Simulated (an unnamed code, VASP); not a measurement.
Two plane-wave programs on CdInS2

```
Cd In S
1.0
     3.93851    0.00000    0.00000
    -1.96925    3.41085    0.00000
     0.00000    0.00000    6.93006
Cd In S
1 1 2
Cartesian
  0.0000 0.0000 0.0000
  0.0000 0.0000 3.4650
  1.9693 1.1369 5.2520
  0.0000 2.2739 1.6781
```

Alike in both runs: task single point; functional PBE; k mesh 15 × 15 × 8; occupations gaussian, width 0.15 eV; no spin polarisation.

|  | VASP | unnamed code |
| --- | --- | --- |
| version | VASP 6.6.1 | unnamed code |
| potentials or method | VASP PAW PBE potentials, release 64 (Cd, In_d, S) | scalar-relativistic, plane waves, PAW |
| plane-wave cutoff (eV) | 520 | 420 |
| valence electrons in the cell | 37 | 45 |

The unnamed code gave:

| Item | Value |
| --- | --- |
| gap on the k mesh at the Fermi level (eV) | none |
| pressure (GPa) | -2.8 |
| traceless stress, the component that is largest in VASP (GPa) | -0.44 |
| rms of the force components (eV/Å) | 0.018 |

Estimate VASP's values.

gap on the k mesh at the Fermi level (eV): none; pressure (GPa): -2.7; traceless stress, the component that is largest in VASP (GPa): -0.42; rms of the force components (eV/Å): 0.009.

Atom by atom the forces differ by 0.009 eV/Å (rms over components). A gap of «none» marks a metal or a gap that the smearing closes. VASP's potentials hold 37 valence electrons a cell and the unnamed code's 45, so a difference there can come from the potentials and not from the codes.

Run times:

- unnamed code: 11 s of wall time on 2 threads of an Intel Xeon at 2.7 GHz, started by `dft run input.yaml --threads 2 --pin off --max-ram 4096MiB --backend cpu --events-out ev --progress --plain --runs-dir out`.

Each run was timed once on a shared host, so it is rough. A time includes anything else that the run computed. The unnamed code was a development build. These times show the scale of the cost.
